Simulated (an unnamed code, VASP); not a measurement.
Two plane-wave programs on In

The input INCAR:

```
SYSTEM = In
PREC     = Accurate       ! precision mode
ENCUT    = 520            ! plane-wave cutoff, eV
EDIFF    = 1E-6           ! SCF threshold, eV
ISMEAR   = -1             ! smearing method
SIGMA    = 0.1            ! smearing width, eV
LREAL    = .FALSE.        ! projectors in reciprocal space
LASPH    = .TRUE.         ! aspherical terms in the spheres
NELM     = 100            ! most SCF steps
ALGO     = Normal         ! electronic algorithm
ISIF     = 2              ! what is computed and relaxed
LWAVE    = .FALSE.        ! write WAVECAR
LCHARG   = .FALSE.        ! write CHGCAR
GGA      = B5             ! functional
ALDAX    = 1.0          
AGGAX    = 1.0          
AGGAC    = 1.0          
ALDAC    = 0.0          
NBANDS   = 12             ! bands
```

The input KPOINTS:

```
regular mesh
0
G
  18 18 21
  0 0 0
```

The input POSCAR:

```
In
1.0
   -1.7521173856      1.7874743823      2.7753618255
    1.7874743823     -1.7521173856      2.7753618255
    1.7546303229      1.7546303229     -2.7521287183
In
1
Direct
    0.0000000000      0.0000000000      0.0000000000
```

Input for the unnamed code:

```yaml
crystal:
  lattice:
    - [-1.7521173856, 1.7874743823, 2.7753618255]
    - [1.7874743823, -1.7521173856, 2.7753618255]
    - [1.7546303229, 1.7546303229, -2.7521287183]
  atoms:
    - { symbol: In, position: [0.0, 0.0, 0.0] }
hamiltonian:
  xc: blyp
  pseudopotentials:
    kind: paw
    paw:
      In: "pseudopotentials/In.paw"
basis:
  ecutwfc: 420
  fft_grid_basis: typed
kpoints:
  mp_grid: { grid: [18, 18, 21], shift: [0, 0, 0] }
magnetization:
  spin_polarized: false
scf:
  occupations: { method: fermi_dirac, width: 0.1 }
output:
  stress: true
```

Alike in both runs: task single point; functional BLYP; k mesh 18 × 18 × 21; occupations fermi-dirac, width 0.1 eV; no spin polarisation.

|  | VASP | unnamed code |
| --- | --- | --- |
| version | VASP 6.6.1 | unnamed code |
| potentials or method | VASP PAW PBE potentials, release 64 (In_d) | plane waves (420 eV) with PAW, scalar-relativistic |
| plane-wave cutoff (eV) | 520 | 420 |
| valence electrons in the cell | 13 | 13 |

```csv
,VASP,unnamed code,unnamed code less VASP
pressure (GPa),-1.9,-1.9,+0.06
"traceless stress, the component that is largest in VASP (GPa)",0.07,0.07,-0.001
```

VASP's potentials were made for PBE, not for BLYP.
